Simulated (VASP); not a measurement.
The system is Mn.

```
CELL_PARAMETERS angstrom
4.04933 0.00000 0.00000
-2.02467 3.50682 0.00000
0.00000 0.00000 2.48224
ATOMIC_POSITIONS crystal
Mn 0.00000 0.00000 0.00000
Mn 0.33333 0.66667 0.50000
Mn 0.66667 0.33333 0.50000
```

This isn't the form of Mn at room conditions, which is a 58-atom cubic cell.

```yaml
Program: VASP 6.6.1
Task: relaxation of cell and atoms
Functional: BLYP
Potentials_or_basis: VASP PAW PBE potentials, release 64 (Mn_pv)
Cutoff: 600 eV
k_mesh: 9 × 9 × 13
Occupations: fermi-dirac, width 0.1 eV
Spin: no spin polarisation
```

At the start: pressure -10.8 GPa; volume 11.75 Å³/atom.

How do energy, volume and symmetry change on relaxing?

Over 9 steps the energy falls by 24.8 meV/atom and the volume is 11.19 Å³/atom (-4.7 %); space group P6/mmm (No. 191, to 0.1 Å) before and after.

Step by step:
| step | energy change (eV) | largest force (eV/Å) | pressure (GPa) | volume (Å³) |
| --- | --- | --- | --- | --- |
| 1 | 0.0000 | 0.0000 | -10.79 | 35.25 |
| 2 | 0.0535 | 0.0000 | 19.60 | 31.36 |
| 3 | -0.0689 | 0.0000 | 0.41 | 33.50 |
| 4 | -0.0690 | 0.0000 | 0.67 | 33.47 |
| 5 | -0.0742 | 0.0000 | 0.24 | 33.54 |
| 6 | -0.0743 | 0.0000 | 0.17 | 33.56 |
| 7 | -0.0743 | 0.0000 | 0.19 | 33.56 |
| 8 | -0.0743 | 0.0000 | -0.25 | 33.61 |
| 9 | -0.0744 | 0.0000 | -0.02 | 33.58 |

Final structure:
```
Mn
1.0
     3.94754    0.00000    0.00000
    -1.97377    3.41867    0.00000
     0.00000    0.00000    2.48841
Mn
3
Direct
  0.00000 0.00000 0.00000
  0.33333 0.66667 0.50000
  0.66667 0.33333 0.50000
```

Caveat: the highest band is partly filled, so the run has too few bands; the PAW data sets were made with another functional, which shifts forces and pressure a little; the run has no spin polarisation.

Timing: the BLYP cell relaxation behind this (3 atoms in its input) took 4 min of wall time on one MPI rank of Intel Xeon 6975P-C (Granite Rapids). The command was `mpirun -np 1 vasp_std > vasp.out`. The host was shared with other jobs, which can slow a run.
